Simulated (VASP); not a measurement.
# Ta4Ag4N3 (an interface model) in VASP: relaxation of the atoms with PBEsol+D3(BJ)

Aim: the relaxation of the atoms of Ta4Ag4N3 (an interface model) with PBEsol+D3(BJ).

Everything below comes from runs of VASP 6.6.1. Logs are shortened: lines on timing, memory, paths and dates and some standing lists are left out, and cuts for length are marked.

**1. The cell of the first run**

The cell holds layers of an interface, 11 atoms: a = 2.907 Å, b = 2.907 Å, c = 29.846 Å, α = 90.00°, β = 90.00°, γ = 120.00°.

**2. Relaxation of the atoms, PBEsol+D3(BJ)**

The input, INCAR:

```
SYSTEM = Ta4Ag4N3
ALGO = Normal
DIPOL = 0.5 0.5 0.468
EDIFF = 1E-7
EDIFFG = -0.08
ENCUT = 520
GGA = PS
GGA_COMPAT = .FALSE.
IBRION = 2
IDIPOL = 3
ISIF = 2
ISMEAR = 1
IVDW = 12
KPAR = 4
LASPH = .TRUE.
LCHARG = .FALSE.
LDIPOL = .TRUE.
LREAL = .FALSE.
LWAVE = .FALSE.
NELM = 120
NELMDL = -8
NELMIN = 4
NSW = 90
PREC = Accurate
SIGMA = 0.1
```

The input, KPOINTS:

```
k-points
0
G
  10 10 1
  0 0 0
```

The input, POSCAR:

```
Ta4Ag4N3
1.0
    2.9070539702      0.0000000000      0.0000000000
   -1.4535269851      2.5175825555      0.0000000000
    0.0000000000      0.0000000000     29.8461109527
Ta N Ag
4 3 4
Selective dynamics
Direct
    0.0000000000      0.0000000000      0.2010312167  F F F
    0.0000000000      0.0000000000      0.2964380810  T T T
    0.0000000000      0.0000000000      0.3918449452  T T T
    0.0000000000      0.0000000000      0.4872518094  T T T
    0.3333330000      0.6666670000      0.2487346489  T T T
    0.3333330000      0.6666670000      0.3441415131  T T T
    0.3333330000      0.6666670000      0.4395483773  T T T
    0.3333330000      0.6666670000      0.5726900765  T T T
    0.0000000000      0.0000000000      0.6481141137  T T T
    0.6666670000      0.3333330000      0.7235447460  T T T
    0.3333330000      0.6666670000      0.7989687833  T T T
```

Potentials or basis: VASP PAW PBE potentials, release 64 (Ta_pv, N, Ag).

The run is started by

```
cat potpaw_PBE.64/Ta_pv/POTCAR potpaw_PBE.64/N/POTCAR potpaw_PBE.64/Ag/POTCAR > POTCAR
mpirun -np 4 vasp_std > vasp.out
```

OUTCAR:

```text
SYSTEM = Ta4Ag4N3
   EDIFF = 1E-7
   EDIFFG = -0.08
   ENCUT = 520
   GGA = PS
   IBRION = 2
   ISIF = 2
   ISMEAR = 1
   IVDW = 12
   LASPH = .TRUE.
   LREAL = .FALSE.
   NELM = 120
   NELMDL = -8
   NELMIN = 4
   NSW = 90
   PREC = Accurate
 IVDW          = 12

 ion  position               nearest neighbor table
   1  0.000  0.000  0.201-   5 2.20   5 2.20   5 2.20   2 2.85
   2  0.000  0.000  0.296-   5 2.20   6 2.20   5 2.20   6 2.20   5 2.20   6 2.20   3 2.85   1 2.85

   3  0.000  0.000  0.392-   6 2.20   7 2.20   6 2.20   7 2.20   6 2.20   7 2.20   2 2.85   4 2.85

   4  0.000  0.000  0.487-   7 2.20   7 2.20   7 2.20   3 2.85   8 3.05   8 3.05   8 3.05
   5  0.333  0.667  0.249-   2 2.20   1 2.20   2 2.20   1 2.20   2 2.20   1 2.20
   6  0.333  0.667  0.344-   2 2.20   3 2.20   2 2.20   3 2.20   2 2.20   3 2.20
   7  0.333  0.667  0.440-   3 2.20   4 2.20   3 2.20   4 2.20   3 2.20   4 2.20
   8  0.333  0.667  0.573-   9 2.81   9 2.81   9 2.81   4 3.05   4 3.05   4 3.05
   9  0.000  0.000  0.648-   8 2.81   8 2.81   8 2.81  10 2.81  10 2.81  10 2.81
  10  0.667  0.333  0.724-  11 2.81  11 2.81  11 2.81   9 2.81   9 2.81   9 2.81
  11  0.333  0.667  0.799-  10 2.81  10 2.81  10 2.81

  LATTYP: Found a hexagonal cell.
 ALAT       =     2.9070539702
 C/A-ratio  =    10.2667894228

  Lattice vectors:

 A1 = (   2.9070539702,   0.0000000000,   0.0000000000)
 A2 = (  -1.4535269851,   2.5175825555,   0.0000000000)
 A3 = (   0.0000000000,   0.0000000000,  29.8461109527)

Analysis of symmetry for initial positions (statically):
=====================================================================
 Subroutine PRICEL returns:
 Original cell was already a primitive cell.

 Routine SETGRP: Setting up the symmetry group for a
 hexagonal supercell.

 Subroutine GETGRP returns: Found  6 space group operations
 (whereof  6 operations were pure point group operations)
 out of a pool of 24 trial point group operations.

The static configuration has the point symmetry C_3v.

Analysis of symmetry for dynamics (positions and initial velocities):
=====================================================================
 Subroutine PRICEL returns:
 Original cell was already a primitive cell.

 Routine SETGRP: Setting up the symmetry group for a
 hexagonal supercell.

 Subroutine GETGRP returns: Found  6 space group operations
 (whereof  6 operations were pure point group operations)
 out of a pool of 24 trial point group operations.

The dynamic configuration has the point symmetry C_3v.

Analysis of constrained symmetry for selective dynamics:
[... 138 lines left out ...]
     AMIX_MAG =   1.60;   BMIX_MAG =  1.00
  volume/ion in A,a.u.               =      19.86       134.01
  Fermi-wavevector in a.u.,A,eV,Ry     =   1.274224  2.407934 22.091049  1.623646
  Thomas-Fermi vector in A             =   2.407004
   LORBIT       =      0    0 simple, 1 ext, 2 COOP (PROOUT), +10 PAW based schemes
   GGA     = PS    functional components
   LHFCALC =     F    Hartree Fock is set to
   AEXX    =    0.0000 exact exchange contribution
   IVDW    =    12    specifies the selected vdW correction
   LEPSILON=     F    determine dielectric tensor
   LRPA    =     F    only Hartree local field effects (RPA)
 conjugate gradient relaxation of ions
 non-spin polarized calculation
 Methfessel and Paxton  Order N= 1 SIGMA  =   0.10
  energy-cutoff  :      520.00
  volume of cell :      218.44
 maximum number of plane-waves:      6003
 NGX is ok and might be reduce to    24
   NGX = 11   NGY = 11   NGZ =111

--------------------------------------- Ionic step        1  -------------------------------------------

 number of electron     103.0000008 magnetization

 Free energy of the ion-electron system (eV)
  ---------------------------------------------------
  ext. energy  EPLUGINS =         0.00000000
  ---------------------------------------------------
  free energy    TOTEN  =       -94.66864519 eV

  energy without entropy =      -94.66857100  energy(sigma->0) =      -94.66862046

------------------------ aborting loop because EDIFF is reached ----------------------------------------

 Edisp (eV)   -4.99169

 E8    (eV) :    -3.4619
[... 132 lines left out ...]
  FREE ENERGIE OF THE ION-ELECTRON SYSTEM (eV)
  ---------------------------------------------------
  free  energy   TOTEN  =       -99.7344830706 eV

  energy  without entropy=      -99.7342883188  energy(sigma->0) =      -99.73441815

 dipolmoment           0.000000      0.000000      0.011533 electrons x Angstroem

 vacuum level on the upper side and lower side of the slab       (xc-potential included)        -0.777        -0.002

[... ionic steps 4 to 21 ...]

--------------------------------------- Ionic step       22  -------------------------------------------

 number of electron     103.0000008 magnetization

------------------------ aborting loop because EDIFF is reached ----------------------------------------
[... 93 lines left out ...]
--------------------------------------- Ionic step       24  -------------------------------------------

 number of electron     103.0000009 magnetization

 dipolmoment           0.000000      0.000000     -0.023933 electrons x Angstroem

 Free energy of the ion-electron system (eV)
  ---------------------------------------------------
  ext. energy  EPLUGINS =         0.00000000
  ---------------------------------------------------
  free energy    TOTEN  =       -94.77563426 eV

  energy without entropy =      -94.77582150  energy(sigma->0) =      -94.77569667

 E-fermi :   3.9040     XC(G=0):  -9.4035

 val. band max:        3.8483213767   @ k =   0.4000   0.1000   0.0000
 cond. band min:       3.9137605620   @ k =   0.4000   0.0000   0.0000
 fundamental gap:      0.0654391853
 Fermi energy:         3.9040499995

 k-point     1 :       0.0000    0.0000    0.0000
  band No.  band energies     occupation
      1     -31.5567      2.00000
      2     -31.2016      2.00000
      3     -30.8128      2.00000
      4     -30.6782      2.00000
      5     -30.4217      2.00000
      6     -30.4217      2.00000
[... 885 lines left out ...]
     60       8.0829      0.00000
     61       8.3520      0.00000

------------------------ aborting loop because EDIFF is reached ----------------------------------------

 vacuum level on the upper side and lower side of the slab       (xc-potential included)        -0.680         0.067

 Edisp (eV)   -5.03704

 E8    (eV) :    -3.4934

  FORCE on cell =-STRESS in cart. coord.  units (eV):
  Direction    XX          YY          ZZ          XY          YZ          ZX
  --------------------------------------------------------------------------------------
  -------------------------------------------------------------------------------------
  Total      -5.28797    -5.28797    -1.82352     0.00000     0.00000     0.00000
  in kB     -38.78603   -38.78603   -13.37512     0.00000     0.00000     0.00000
  external pressure =      -30.32 kB  Pullay stress =        0.00 kB
[... 26 lines left out ...]
  FREE ENERGIE OF THE ION-ELECTRON SYSTEM (eV)
  ---------------------------------------------------
  free  energy   TOTEN  =       -99.8126731793 eV

  energy  without entropy=      -99.8128604192  energy(sigma->0) =      -99.81273559

 reached required accuracy - stopping structural energy minimisation

 vacuum level on the upper side and lower side of the slab         8.061         8.816
```

OSZICAR:

```text
N       E                     dE             d eps       ncg     rms          rms(c)
DAV:   1     0.968326859111E+03    0.96833E+03   -0.55287E+04  1820   0.165E+03
DAV:   2    -0.391350684484E+02   -0.10075E+04   -0.97952E+03  1890   0.452E+02
[... 382 lines left out ...]
DAV:   4    -0.947757244919E+02    0.99414E-02   -0.98869E-03  2830   0.794E-01    0.487E-02
DAV:   5    -0.947757346401E+02   -0.10148E-04   -0.28103E-03  2296   0.304E-01    0.426E-02
DAV:   6    -0.947756365866E+02    0.98054E-04   -0.11204E-03  2072   0.177E-01    0.145E-02
DAV:   7    -0.947756362687E+02    0.31790E-06   -0.46899E-05  1939   0.337E-02    0.811E-03
DAV:   8    -0.947756344674E+02    0.18013E-05   -0.11552E-05  2033   0.169E-02    0.417E-03
DAV:   9    -0.947756342174E+02    0.25000E-06   -0.23382E-06  1971   0.925E-03    0.214E-03
DAV:  10    -0.947756342585E+02   -0.41055E-07   -0.34308E-07  1771   0.339E-03
  24 F= -.99812673E+02 E0= -.99812736E+02  d E =-.773815E-03
```

It took 24 min on 4 MPI ranks of Intel Xeon Platinum 8375C at 2.90GHz (Ice Lake), shared host; peak memory 0.5 GiB.

What came out:

```
Free energy                : -99.8127 eV
Energy gained by relaxing  : 13.8 meV/atom
Ionic steps                : 24
Band gap on the k mesh     : zero (an odd number of electrons rules out a gap without spin polarisation)
Dispersion energy per atom : -0.458 eV
```

Step by step:
```csv
step,energy change (eV),largest force on free atoms (eV/Å),pressure (GPa)
1,0.0000,1.3171,-3.07
2,-0.0740,0.6363,-3.63
3,-0.0741,0.6054,-3.62
4,-0.1035,0.3565,-3.76
5,-0.1052,0.4256,-3.79
6,-0.1237,0.2965,-3.73
7,-0.1239,0.2864,-3.73
8,-0.1300,0.1839,-3.74
9,-0.1311,0.2679,-3.74
10,-0.1355,0.1377,-3.75
11,-0.1359,0.1419,-3.75
12,-0.1380,0.1147,-3.76
13,-0.1390,0.2110,-3.77
14,-0.1391,0.1781,-3.77
15,-0.1406,0.1235,-3.75
16,-0.1413,0.1720,-3.71
17,-0.1428,0.1326,-3.68
18,-0.1452,0.1497,-3.58
19,-0.1454,0.1824,-3.54
20,-0.1475,0.0961,-3.47
21,-0.1488,0.1591,-3.36
22,-0.1507,0.1222,-3.24
23,-0.1516,0.0852,-3.09
24,-0.1523,0.0566,-3.03
```

Final structure:
```yaml
crystal:
  lattice:
    - [2.90705, 0.00000, 0.00000]
    - [-1.45353, 2.51758, 0.00000]
    - [0.00000, 0.00000, 29.84611]
  atoms:
    - { symbol: Ta, position: [0.00000, 0.00000, 0.20103] }
    - { symbol: Ta, position: [0.00000, 0.00000, 0.29738] }
    - { symbol: Ta, position: [0.00000, 0.00000, 0.39389] }
    - { symbol: Ta, position: [0.00000, 0.00000, 0.48982] }
    - { symbol: N, position: [0.33333, 0.66667, 0.24995] }
    - { symbol: N, position: [0.33333, 0.66667, 0.34570] }
    - { symbol: N, position: [0.33333, 0.66667, 0.44131] }
    - { symbol: Ag, position: [0.33333, 0.66667, 0.56727] }
    - { symbol: Ag, position: [0.00000, 0.00000, 0.64348] }
    - { symbol: Ag, position: [0.66667, 0.33333, 0.71844] }
    - { symbol: Ag, position: [0.33333, 0.66667, 0.79349] }
```

Caveat: the PAW data sets were made with another functional, which shifts forces and pressure a little; spin-orbit coupling is left out, which moves the levels of the heavy elements.

The gap in the log of VASP goes by the Fermi energy; the results here count the filled bands.